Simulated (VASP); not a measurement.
Write the native input for VASP 6.6.1 that does the following.

- Task: single point
- Functional: PBE
- Potentials or basis: VASP PAW PBE potentials, release 64 (Si, Se)
- Cutoff: 500 eV
- k mesh: 3 × 3 × 3
- Occupations: gaussian, width 0.2 eV
- Spin: no spin polarisation
- Dipole correction: no
- Further INCAR settings: ALGO = Normal; EDIFF = 1e-06; NBANDS = 26

The structure of Si4Se3 lies in POSCAR:

```
Si4Se3
1.0
    5.1889544809      0.0000000000      0.0000000000
    0.0000000000      5.1889544809      0.0000000000
    0.0000000000      0.0000000000      5.1889544809
Si Se
4 3
Direct
    0.1752505611      0.1752505611      0.1752505611
    0.8247494389      0.8247494389      0.1752505611
    0.8247494389      0.1752505611      0.8247494389
    0.1752505611      0.8247494389      0.8247494389
    0.5000000000      0.0000000000      0.5000000000
    0.0000000000      0.5000000000      0.5000000000
    0.5000000000      0.5000000000      0.0000000000
```

One way to write it, as run:

INCAR

```
PREC = Accurate
ENCUT = 500
EDIFF = 1E-6
ISMEAR = 0
SIGMA = 0.2
LREAL = F
LASPH = T
NELM = 120
ALGO = Normal
ISIF = 2
LWAVE = F
LCHARG = F
GGA = PE
NBANDS = 26
GGA_COMPAT = F
```

KPOINTS

```
regular mesh
0
Gamma
  3 3 3
```

Potentials or basis: VASP PAW PBE potentials, release 64 (Si, Se).

The run is started by

```sh
$ cat potpaw_PBE.64/Si/POTCAR potpaw_PBE.64/Se/POTCAR > POTCAR
$ mpirun -np 1 vasp_std > vasp.out
```

It gave:

```yaml
Pressure: 0.5 GPa
Largest_force: 0.031 eV/Å
Band_gap_on_the_k_mesh: zero (bands 17 and 18 overlap by 0.61 eV)
```

Caveat: the k points lie up to 0.40 Å⁻¹ apart, too coarse for converged energies and pressures of a metal.

Run time: 34 s on 1 thread of Intel Xeon 8259CL, on a shared host, peak memory 0.23 GiB.
